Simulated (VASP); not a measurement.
# V (Im-3m) in VASP: single point with PBE

Aim: the single point of V with PBE.

Program: VASP 6.6.1. These are calculated values, not measurements. Logs are shortened: lines on timing, memory, paths and dates and some standing lists are left out, and cuts for length are marked.

### 1 The cell of the first run

Symmetry: Im-3m, No. 229, cubic system. Conventional cell: a = 2.998 Å, b = 2.998 Å, c = 2.998 Å, α = 90.00°, β = 90.00°, γ = 90.00°. V (site symmetry m-3m) has 14 V at 2.60 to 3.00 Å within 3.4 Å.

### 2 Single point, PBE

INCAR reads:

```
ALGO = Normal ; EDIFF = 1E-6
ENCUT = 500 ; GGA = PE
GGA_COMPAT = F ; ISIF = 2
ISMEAR = -1 ; LASPH = T
LCHARG = F ; LREAL = F
LWAVE = F ; NBANDS = 12
NELM = 120 ; PREC = Accurate
SIGMA = 0.08
```

KPOINTS reads:

```
k-points
0
Gamma
  19 19 19
```

POSCAR reads:

```
V
1.0
   -1.4988443245      1.4988443245      1.4988443245
    1.4988443245     -1.4988443245      1.4988443245
    1.4988443245      1.4988443245     -1.4988443245
V
1
Direct
    0.0000000000      0.0000000000      0.0000000000
```

Potentials or basis: VASP PAW PBE potentials, release 64 (V_sv).

On the command line:

```bash
> cat potpaw_PBE.64/V_sv/POTCAR > POTCAR
> mpirun -np 1 vasp_std > vasp.out
```

OUTCAR:

```text
EDIFF = 1E-6
   ENCUT = 500
   GGA = PE
   ISIF = 2
   ISMEAR = -1
   LASPH = T
   LREAL = F
   NELM = 120
   PREC = Accurate

 ion  position               nearest neighbor table
   1  0.000  0.000  0.000-

  LATTYP: Found a body centered cubic cell.
 ALAT       =     2.9976886490

  Lattice vectors:

 A1 = (  -1.4988443245,   1.4988443245,   1.4988443245)
 A2 = (   1.4988443245,  -1.4988443245,   1.4988443245)
 A3 = (   1.4988443245,   1.4988443245,  -1.4988443245)

Analysis of symmetry for initial positions (statically):
=====================================================================
 Subroutine PRICEL returns:
 Original cell was already a primitive cell.

 Routine SETGRP: Setting up the symmetry group for a
 body centered cubic supercell.

 Subroutine GETGRP returns: Found 48 space group operations
 (whereof 48 operations were pure point group operations)
 out of a pool of 48 trial point group operations.

The static configuration has the point symmetry O_h .

Analysis of symmetry for dynamics (positions and initial velocities):
=====================================================================
 Subroutine PRICEL returns:
 Original cell was already a primitive cell.

 Routine SETGRP: Setting up the symmetry group for a
 body centered cubic supercell.

 Subroutine GETGRP returns: Found 48 space group operations
 (whereof 48 operations were pure point group operations)
 out of a pool of 48 trial point group operations.

The dynamic configuration has the point symmetry O_h .

 Subroutine INISYM returns: Found 48 space group operations
 (whereof 48 operations are pure point group operations),
 and found     1 'primitive' translations

----------------------------------------------------------------------------------------

                                     Primitive cell

  volume of cell :      13.4688

  direct lattice vectors                    reciprocal lattice vectors
    -1.498844325  1.498844325  1.498844325     0.000000000  0.333590348  0.333590348
     1.498844325 -1.498844325  1.498844325     0.333590348  0.000000000  0.333590348
     1.498844325  1.498844325 -1.498844325     0.333590348  0.333590348  0.000000000

  length of vectors
     2.596074523  2.596074523  2.596074523     0.471767995  0.471767995  0.471767995

  position of ions in fractional coordinates (direct lattice)
     0.000000000  0.000000000  0.000000000

  ion indices of the primitive-cell ions
   primitive index   ion index
                 1           1

----------------------------------------------------------------------------------------

 KPOINTS: k-points

Automatic generation of k-mesh.
 Grid dimensions read from file:
 generate k-points for:   19   19   19

 Generating k-lattice:

  Cartesian coordinates                     Fractional coordinates (reciprocal lattice)
     0.000000000  0.017557387  0.017557387     0.052631579  0.000000000  0.000000000
     0.017557387  0.000000000  0.017557387     0.000000000  0.052631579  0.000000000
     0.017557387  0.017557387  0.000000000     0.000000000  0.000000000  0.052631579

  Length of vectors
     0.024829894  0.024829894  0.024829894

  Shift w.r.t. Gamma in fractional coordinates (k-lattice)
     0.000000000  0.000000000  0.000000000

 Subroutine IBZKPT returns following result:
 ===========================================

 Found    220 irreducible k-points:

 Following reciprocal coordinates:
            Coordinates               Weight
  0.000000  0.000000  0.000000      1.000000
  0.052632  0.000000  0.000000     12.000000
  0.105263  0.000000  0.000000     12.000000
  0.157895  0.000000  0.000000     12.000000
  0.210526  0.000000  0.000000     12.000000
  0.263158  0.000000  0.000000     12.000000
[... 16 lines left out ...]
  0.263158  0.105263 -0.000000     48.000000
  0.315789  0.105263  0.000000     48.000000
 [... further k-points ...]
   k-points           NKPTS =    220   k-points in BZ     NKDIM =    220   number of bands    NBANDS=     12
   number of dos      NEDOS =    301   number of ions     NIONS =      1
   total plane-waves  NPLWV =   8000
   dimension x,y,z NGX =    20 NGY =   20 NGZ =   20
   dimension x,y,z NGXF=    40 NGYF=   40 NGZF=   40
   ions per type =               1
   NGX,Y,Z   is equivalent  to a cutoff of  12.81, 12.81, 12.81 a.u.
   NGXF,Y,Z  is equivalent  to a cutoff of  25.61, 25.61, 25.61 a.u.
 SYSTEM =  unknown system
   PREC   = accura    normal or accurate (medium, high low for compatibility)
   ISTART =      0    job   : 0-new  1-cont  2-samecut
   ICHARG =      2    charge: 1-file 2-atom 10-const
   ISPIN  =      1    spin polarized calculation?
   LNONCOLLINEAR =      F non collinear calculations
   LSORBIT =      F    spin-orbit coupling
   LASPH  =      T    aspherical Exc in radial PAW
   ENCUT  =  500.0 eV  36.75 Ry    6.06 a.u.   4.73  4.73  4.73*2*pi/ulx,y,z
   NELM   =    120;   NELMIN=  2; NELMDL= -5     # of ELM steps
   EDIFF  = 0.1E-05   stopping-criterion for ELM
   LREAL  =      F    real-space projection
   EDIFFG = 0.1E-04   stopping-criterion for IOM
   NSW    =      0    number of steps for IOM
   IBRION =     -1    ionic relax: 0-MD 1-quasi-New 2-CG
   NFREE  =      0    steps in history (QN), initial steepest desc. (CG)
   ISIF   =      2    stress and relaxation
   ISYM   =      2    0-nonsym 1-usesym 2-fastsym
   POTIM  = 0.5000    time-step for ionic-motion
   TEBEG  =    0.0;   TEEND  =   0.0 temperature during run
   PSTRESS=    0.0 pullay stress
   NELECT =      13.0000    total number of electrons
   NUPDOWN=      -1.0000    fix difference up-down
   EMIN   =  10.00;   EMAX   =-10.00  energy-range for DOS
   EFERMI =   0.00;   METHOD = LEGACY
   ISMEAR =    -1;   SIGMA  =   0.08  broadening in eV -4-tet -1-fermi 0-gaus
   EFERMI_NEDOS =   21; number of points for ismear=-14 and -15
   IALGO  =     38    algorithm
   IMIX   =      4    mixing-type and parameters
     AMIX     =   0.40;   BMIX     =  1.00
     AMIX_MAG =   1.60;   BMIX_MAG =  1.00
  volume/ion in A,a.u.               =      13.47        90.89
  Fermi-wavevector in a.u.,A,eV,Ry     =   1.617879  3.057348 35.613700  2.617533
  Thomas-Fermi vector in A             =   2.712233
   LORBIT       =      0    0 simple, 1 ext, 2 COOP (PROOUT), +10 PAW based schemes
   GGA     = PE    functional components
   LHFCALC =     F    Hartree Fock is set to
   AEXX    =    0.0000 exact exchange contribution
   IVDW    =     0    specifies the selected vdW correction
   LEPSILON=     F    determine dielectric tensor
   LRPA    =     F    only Hartree local field effects (RPA)
 non-spin polarized calculation
  energy-cutoff  :      500.00
  volume of cell :       13.47
 maximum number of plane-waves:       370
   NGX =  9   NGY =  9   NGZ =  9

 number of electron      12.9999990 magnetization

 Free energy of the ion-electron system (eV)
  ---------------------------------------------------
  ext. energy  EPLUGINS =         0.00000000
  ---------------------------------------------------
  free energy    TOTEN  =        -9.01064995 eV

  energy without entropy =       -8.97370547  energy(sigma->0) =       -8.99217771

 E-fermi :   9.7204     XC(G=0): -12.9045

 val. band max:        9.7198868741   @ k =   0.3158   0.1053   0.0000
 cond. band min:       9.7243745946   @ k =  -0.3684   0.4211   0.1579
 fundamental gap:      0.0044877204
 Fermi energy:         9.7204218414

 k-point     1 :       0.0000    0.0000    0.0000
  band No.  band energies     occupation
      1     -54.0071      2.00000
      2     -27.3080      2.00000
      3     -27.3080      2.00000
      4     -27.3080      2.00000
      5       3.1214      2.00000
      6      10.1228      0.01299
      7      10.1228      0.01299
      8      10.1228      0.01299
      9      12.1329      0.00000
     10      12.1329      0.00000
     11      30.1953      0.00000
     12      30.1953      0.00000

 k-point     2 :       0.0526    0.0000    0.0000
  band No.  band energies     occupation
      1     -54.0019      2.00000
      2     -27.3337      2.00000
      3     -27.3159      2.00000
      4     -27.3084      2.00000
      5       3.2337      2.00000
      6      10.0748      0.02356
      7      10.1131      0.01466
      8      10.2027      0.00481
      9      12.0766      0.00000
     10      12.1359      0.00000
     11      29.9961      0.00000
     12      30.1810      0.00000

 k-point     3 :       0.1053    0.0000    0.0000
  band No.  band energies     occupation
      1     -53.9866      2.00000
      2     -27.4070      2.00000
      3     -27.3384      2.00000
      4     -27.3089      2.00000
      5       3.5624      2.00000
      6       9.9383      0.12317
      7      10.0700      0.02498
      8      10.4379      0.00025
      9      11.9425      0.00000
     10      12.1465      0.00000
     11      29.3952      0.00000
     12      30.0599      0.00000
[... 286 lines left out ...]
 k-point    23 :       0.2632    0.1053   -0.0000
  band No.  band energies     occupation
      1     -53.8609      2.00000
      2     -27.9510      2.00000
      3     -27.5197      2.00000
      4     -27.3460      2.00000
      5       6.3175      2.00000
      6       8.9930      1.99978
      7       9.4416      1.94054
      8      11.7885      0.00000
      9      12.4537      0.00000
     10      12.9084      0.00000
     11      23.8164      0.00000
     12      26.5019      0.00000

 k-point    24 :       0.3158    0.1053    0.0000
  band No.  band energies     occupation
      1     -53.8349      2.00000
      2     -28.0551      2.00000
      3     -27.5657      2.00000
      4     -27.3479      2.00000
      5       6.6728      2.00000
      6       8.8148      1.99998
      7       9.7199      1.00334
      8      11.9335      0.00000
      9      12.5351      0.00000
     10      13.5602      0.00000
     11      22.1855      0.00000
     12      25.8564      0.00000

 [... further k-points ...]

------------------------ aborting loop because EDIFF is reached ----------------------------------------

  FORCE on cell =-STRESS in cart. coord.  units (eV):
  Direction    XX          YY          ZZ          XY          YZ          ZX
  --------------------------------------------------------------------------------------
  -------------------------------------------------------------------------------------
  Total        0.0102006      0.0102006      0.0102006      0.0000000      0.0000000     -0.0000000
  in kB        1.2134122      1.2134122      1.2134122      0.0000000      0.0000000     -0.0000000
  external PRESSURE =       1.2134122 kB  Pullay stress =       0.0000000 kB

 VOLUME and BASIS-vectors are now :
 -----------------------------------------------------------------------------
  energy-cutoff  :      500.00
  volume of cell :       13.47
      direct lattice vectors                 reciprocal lattice vectors
    -1.498844325  1.498844325  1.498844325     0.000000000  0.333590348  0.333590348
     1.498844325 -1.498844325  1.498844325     0.333590348  0.000000000  0.333590348
     1.498844325  1.498844325 -1.498844325     0.333590348  0.333590348  0.000000000

 POSITION                                       TOTAL-FORCE (eV/Angst)
 -----------------------------------------------------------------------------------
      0.00000      0.00000      0.00000         0.000000     -0.000000     -0.000000
 -----------------------------------------------------------------------------------
    total drift:                                0.000000     -0.000000      0.000000

  FREE ENERGIE OF THE ION-ELECTRON SYSTEM (eV)
  ---------------------------------------------------
  free  energy   TOTEN  =        -9.0106499513 eV

  energy  without entropy=       -8.9737054713  energy(sigma->0) =       -8.99217771
```

It took 28 s on 1 thread of Intel Xeon 8481C, shared host; peak memory 0.15 GiB.

Results:

```
Free energy            : -9.0106 eV
Pressure               : 0.1 GPa
Band gap on the k mesh : zero (an odd number of electrons rules out a gap without spin polarisation)
```

Levels at points of the mesh, in eV from the Fermi level:
```tsv
k point	band 5	band 6	band 7	band 8	band 9	band 10
(0.00, 0.00, 0.00)	-6.60	0.40	0.40	0.40	2.41	2.41
```
